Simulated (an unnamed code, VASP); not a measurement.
## Al2Cu in VASP and in the unnamed code

Contents of POSCAR:

```
Al2Cu
1.0
    3.9653874331      0.0000000000      0.0000000000
    0.0000000000      3.9653874331      0.0000000000
    0.0000000000      0.0000000000      2.9368651557
Al Cu
2 1
Direct
    0.5000000000      0.0000000000      0.5000000000
    0.0000000000      0.5000000000      0.5000000000
    0.0000000000      0.0000000000      0.0000000000
```

File INCAR.step1:

```
SYSTEM = Al2Cu
PREC = Accurate
ENCUT = 520
ISMEAR = 0
SIGMA = 0.15
LREAL = .FALSE.
LASPH = .TRUE.
NELM = 60
NBANDS = 16
GGA = PE
ALGO = Normal
EDIFF = 1E-4
LWAVE = .TRUE.
LCHARG = .FALSE.
```

Contents of INCAR.step2:

```
SYSTEM = Al2Cu
PREC = Accurate
ENCUT = 520
EDIFF = 1E-7
ISMEAR = 0
SIGMA = 0.15
LREAL = .FALSE.
LASPH = .TRUE.
NELM = 60
ALGO = Normal
ISIF = 2
LWAVE = .FALSE.
LCHARG = .FALSE.
METAGGA = R2SCAN
LMIXTAU = .TRUE.
NBANDS = 16
ISTART = 1
```

KPOINTS

```
regular mesh
0
G
  12 12 16
  0 0 0
```

Input for the unnamed code:

```yaml
crystal:
  lattice:
    - [3.9653874331, 0.0, 0.0]
    - [0.0, 3.9653874331, 0.0]
    - [0.0, 0.0, 2.9368651557]
  atoms:
    - { symbol: Al, position: [0.5, 0.0, 0.5] }
    - { symbol: Al, position: [0.0, 0.5, 0.5] }
    - { symbol: Cu, position: [0.0, 0.0, 0.0] }
basis:
  ecutwfc: 500
kpoints:
  mp_grid: { grid: [12, 12, 16] }
hamiltonian:
  xc: r2scan
scf:
  occupations: { method: gaussian, width: 0.15 }
output:
  forces: true
  stress: true
  eigenvalues: true
```

Change from the starting cell: strain -0.030 along x and y, +0.030 along z, atoms carried along.

Alike in both runs: task single point; functional r2SCAN; k mesh 12 × 12 × 16; occupations gaussian, width 0.15 eV; no spin polarisation.

|  | VASP | unnamed code |
| --- | --- | --- |
| version | VASP 6.6.1 | unnamed code |
| potentials or method | VASP PAW PBE potentials, release 64 (Al, Cu) | scalar-relativistic, plane waves, PAW |
| plane-wave cutoff (eV) | 520 | 500 |
| valence electrons in the cell | 17 | 25 |

```csv
,VASP,unnamed code,unnamed code less VASP
gap on the k mesh at the Fermi level (eV),none,none,-
pressure (GPa),3.6,3.7,+0.13
"traceless stress, the component that is largest in VASP (GPa)",-4.19,-4.23,-0.034
```

VASP's potentials were made for PBE, not for r2SCAN. A gap of «none» marks a metal or a gap that the smearing closes. VASP's potentials hold 17 valence electrons a cell and the unnamed code's 25, so a difference there can come from the potentials and not from the codes.

Run times:

- unnamed code: 3.6 s of wall time on 2 threads of an AMD EPYC 9R45 (Zen 5), started by `dft run input.yaml --threads 2 --pin off --max-ram 5120MiB --backend cpu --events-out ev --progress --plain --runs-dir out`.

Each time is that of a single run on a shared host, so it is rough. A run may also have computed things that aren't shown. The unnamed code was a development build.
